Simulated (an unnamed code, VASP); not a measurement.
## One calculation of SrBrCl, two programs

INCAR

```
ALGO = Normal
DIPOL = 0.5 0.5 0.530
EDIFF = 1E-6
ENCUT = 400
GGA = PE
GGA_COMPAT = F
IDIPOL = 3
ISIF = 2
ISMEAR = 0
IVDW = 12
LASPH = T
LCHARG = F
LDIPOL = T
LREAL = F
LWAVE = F
NBANDS = 19
NELM = 120
NELMDL = -8
PREC = Accurate
SIGMA = 0.05
```

File KPOINTS:

```
k-points
0
Gamma
  9 9 1
```

Contents of POSCAR:

```
SrBrCl
1.0
    4.2396163994      0.0000000000      0.0000000000
   -2.1198081997      3.6716155041      0.0000000000
    0.0000000000      0.0000000000     24.4307857588
Sr Cl Br
1 1 1
Direct
    0.0000000000      0.0000000000      0.5271787694
    0.3333333333      0.6666666667      0.4611146359
    0.3333333333      0.6666666667      0.6029599663
```

Input for the unnamed code:

```yaml
crystal:
  lattice:
    - [4.2396163994, 0.0, 0.0]
    - [-2.1198081997, 3.6716155041, 0.0]
    - [0.0, 0.0, 24.4307857588]
  atoms:
    - { symbol: Sr, position: [0.0, 0.0, 0.5271787694] }
    - { symbol: Cl, position: [0.3333333333, 0.6666666667, 0.4611146359] }
    - { symbol: Br, position: [0.3333333333, 0.6666666667, 0.6029599663] }
basis:
  ecutwfc: 420
kpoints:
  mp_grid: { grid: [9, 9, 1] }
hamiltonian:
  xc: pbe
  dispersion: d3bj
scf:
  occupations: { method: gaussian, width: 0.05 }
output:
  forces: true
  eigenvalues: true
efield:
  axis: 3
  dipole_correction: true
  ramp_width: 0.04
```

Alike in both runs: task single point; functional PBE; dispersion D3(BJ); k mesh 9 × 9 × 1; occupations gaussian, width 0.05 eV; no spin polarisation.

|  | VASP | unnamed code |
| --- | --- | --- |
| version | VASP 6.6.1 | unnamed code |
| potentials or method | VASP PAW PBE potentials, release 64 (Sr_sv, Cl, Br) | scalar-relativistic, plane waves, PAW |
| plane-wave cutoff (eV) | 400 | 420 |
| valence electrons in the cell | 24 | 24 |

|  | VASP | unnamed code | unnamed code less VASP |
| --- | --- | --- | --- |
| gap on the k mesh at the Fermi level (eV) | 4.69 | 4.69 | +0.006 |
| least direct gap on the mesh (eV) | 4.70 | 4.71 | +0.006 |
| rms of the force components (eV/Å) | 0.010 | 0.000 | -0.0097 |

Atom by atom the forces differ by 0.010 eV/Å (rms over components).

Run times:

|  | unnamed code | VASP |
| --- | --- | --- |
| wall time | 8.9 s | not given |
| run on | 1 thread | 1 core |
| processor | Arm Neoverse V2 | Intel Xeon 8481C |
| launch command | `dft run input.yaml --threads 1 --pin off --max-ram 3072MiB --backend cpu --events-out ev --progress --plain --runs-dir out` | `mpirun -np 1 vasp_std > vasp.out` |

Each time is that of a single run on a host shared with other jobs, which can slow it. A time includes anything else that the run computed. The unnamed code was a development build. These times show the scale of the cost.
